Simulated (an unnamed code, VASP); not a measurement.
**Two plane-wave programs on Cs2Zn2H4Se3O11**

```
Cs Zn H Se O
1.0
     7.50930    0.00000    0.00000
     0.28707    9.78759    0.00000
     2.92324    2.13046    9.22927
Cs Zn H Se O
4 4 8 6 22
Direct
  0.87467 0.25052 0.45759
  0.12533 0.74948 0.54241
  0.12043 0.71288 0.01549
  0.87957 0.28712 0.98451
  0.51837 0.82367 0.12849
  0.48163 0.17633 0.87151
  0.48177 0.16541 0.35242
  0.51823 0.83459 0.64758
  0.95560 0.44760 0.65208
  0.04440 0.55240 0.34792
  0.14802 0.41999 0.54662
  0.85198 0.58001 0.45338
  0.77744 0.59508 0.81345
  0.22256 0.40492 0.18655
  0.69900 0.60887 0.97467
  0.30100 0.39113 0.02533
  0.47780 0.50199 0.30756
  0.52220 0.49801 0.69244
  0.76556 0.90181 0.31663
  0.23444 0.09819 0.68337
  0.23436 0.05713 0.19222
  0.76564 0.94287 0.80778
  0.72614 0.07896 0.29724
  0.27386 0.92104 0.70276
  0.54858 0.87881 0.91513
  0.45142 0.12119 0.08487
  0.43990 0.17488 0.56241
  0.56010 0.82512 0.43759
  0.75389 0.87006 0.15555
  0.24611 0.12994 0.84445
  0.26348 0.87787 0.21526
  0.73652 0.12213 0.78474
  0.24173 0.08781 0.35594
  0.75827 0.91219 0.64406
  0.50881 0.61739 0.14150
  0.49119 0.38261 0.85850
  0.58735 0.35800 0.25338
  0.41265 0.64200 0.74662
  0.24568 0.45290 0.35512
  0.75432 0.54710 0.64488
  0.07935 0.40933 0.65077
  0.92065 0.59067 0.34923
  0.81579 0.61463 0.89448
  0.18421 0.38537 0.10552
```

Alike in both runs: functional PBE; k mesh 3 × 2 × 2; occupations fermi-dirac, width 0.02 eV; no spin polarisation.

The unnamed code relaxed the structure, and its values are those at the end. VASP's run is a single point on that final structure, the one shown.

|  | VASP | unnamed code |
| --- | --- | --- |
| version | VASP 6.6.1 | unnamed code |
| potentials or method | VASP PAW PBE potentials, release 64 (Cs_sv, Zn, H, Se, O) | plane-wave PAW, scalar-relativistic |
| plane-wave cutoff (eV) | 520 | 420 |
| valence electrons in the cell | 260 | 320 |

```tsv
	VASP	unnamed code	unnamed code less VASP
gap on the k mesh at the Fermi level (eV)	4.30	4.31	+0.013
pressure (GPa)	2.1	1.6	-0.55
rms of the force components (eV/Å)	0.091	0.006	-0.0843
```

The functional is the same, so the differences come from potentials, cutoffs and numerics. VASP's potentials hold 260 valence electrons a cell and the unnamed code's 320, so a difference there can come from the potentials and not from the codes. The unnamed code's warnings: stress scf threshold loose.

Neither program's run includes spin-orbit coupling.

How long it took:

|  | unnamed code | VASP |
| --- | --- | --- |
| wall time | 6.6 min | not given |
| run on | 4 threads | 4 cores (one MPI rank each) |
| processor | Arm Neoverse V1 | AMD EPYC 7571 |
| launch command | `dft run input.yaml --threads 4 --pin off --max-ram 8192MiB --backend cpu --events-out ev --progress --plain --runs-dir out` | `mpirun -np 4 vasp_std > vasp.out` |

Each run was timed once on a shared host, so it is rough. The unnamed code's time covers its whole relaxation, of 18 steps. The unnamed code was a development build.
